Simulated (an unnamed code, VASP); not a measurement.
**ZrS2 in VASP and in the unnamed code**

POSCAR

```
ZrS2
1.0
    3.6913825498      0.0000000000      0.0000000000
   -1.8456912749      3.1968310632      0.0000000000
    0.0000000000      0.0000000000      6.0410770100
Zr S
1 2
Direct
    0.0000000000      0.0000000000      0.0000000000
    0.6666666667      0.3333333333      0.7620900300
    0.3333333333      0.6666666667      0.2379099700
```

INCAR.step1

```
  PREC = Accurate
  ENCUT = 500
  ISMEAR = -1
  SIGMA = 0.01
  LREAL = F
  LASPH = T
  NELM = 120
  GGA = PE
  ALGO = Normal
  EDIFF = 1E-5
  LWAVE = T
  LCHARG = F
  GGA_COMPAT = F
  IBRION = 2
  EDIFFG = -0.01
  NELMIN = 4
  NSW = 100
```

File INCAR.step2:

```
  PREC = Accurate
  ENCUT = 500
  EDIFF = 1E-7
  ISMEAR = -1
  SIGMA = 0.01
  LREAL = F
  LASPH = T
  NELM = 120
  ALGO = Normal
  ISIF = 2
  LWAVE = F
  LCHARG = F
  METAGGA = R2SCAN
  LMIXTAU = T
  IBRION = 2
  NSW = 80
  EDIFFG = -0.02
  ISTART = 1
  GGA_COMPAT = F
  NELMIN = 4
```

The input KPOINTS:

```
regular mesh
0
Gamma
  10 10 6
```

Input for the unnamed code:

```yaml
crystal:
  lattice:
    - [3.6913825498, 0.0, 0.0]
    - [-1.8456912749, 3.1968310632, 0.0]
    - [0.0, 0.0, 6.04107701]
  atoms:
    - { symbol: Zr, position: [0.0, 0.0, 0.0] }
    - { symbol: S, position: [0.6666666667, 0.3333333333, 0.76209003] }
    - { symbol: S, position: [0.3333333333, 0.6666666667, 0.23790997] }
kpoints:
  mp_grid: { grid: [10, 10, 6] }
scf:
  occupations: { method: fermi_dirac, width: 0.01 }
hamiltonian:
  xc: r2scan
  pseudopotentials: { kind: paw }
output:
  forces: true
  stress: true
  populations: true
  efg:
    quadrupole_moments_barn: { Zr: -0.176, S: -0.0694 }
    contact_densities: true
  write_density: true
  write_potential: true
  elf: true
  volumetric_format: npy
relax:
  f_tol: 0.02
  max_steps: 60
```

Alike in both runs: task relaxation of the atoms; functional r2SCAN; k mesh 10 × 10 × 6; occupations fermi-dirac, width 0.01 eV; no spin polarisation.

|  | VASP | unnamed code |
| --- | --- | --- |
| version | VASP 6.6.1 | unnamed code |
| potentials or method | VASP PAW PBE potentials, release 64 (Zr_sv, S) | plane-wave PAW, scalar-relativistic |
| plane-wave cutoff (eV) | 500 | 500 |
| valence electrons in the cell | 24 | 24 |

|  | VASP | unnamed code | unnamed code less VASP |
| --- | --- | --- | --- |
| gap on the k mesh at the Fermi level, each at its own relaxed structure (eV) | 1.34 | 1.34 | -0.002 |

VASP's potentials were made for PBE, not for r2SCAN. The unnamed code's warnings: stress scf threshold loose.

Noted on VASP's run: the relaxation stopped at its first step, so nothing moved.

How long it took:

- unnamed code: 31 s of wall time on 1 thread of an Arm Neoverse V2, started by `dft run input.yaml --threads 1 --pin off --max-ram 3072MiB --backend cpu --events-out ev --progress --plain --runs-dir out`.

Each run was timed once on a host shared with other jobs, which can slow it. The unnamed code's time covers its whole relaxation, of 2 steps. The unnamed code was a development build. These times show the scale of the cost.
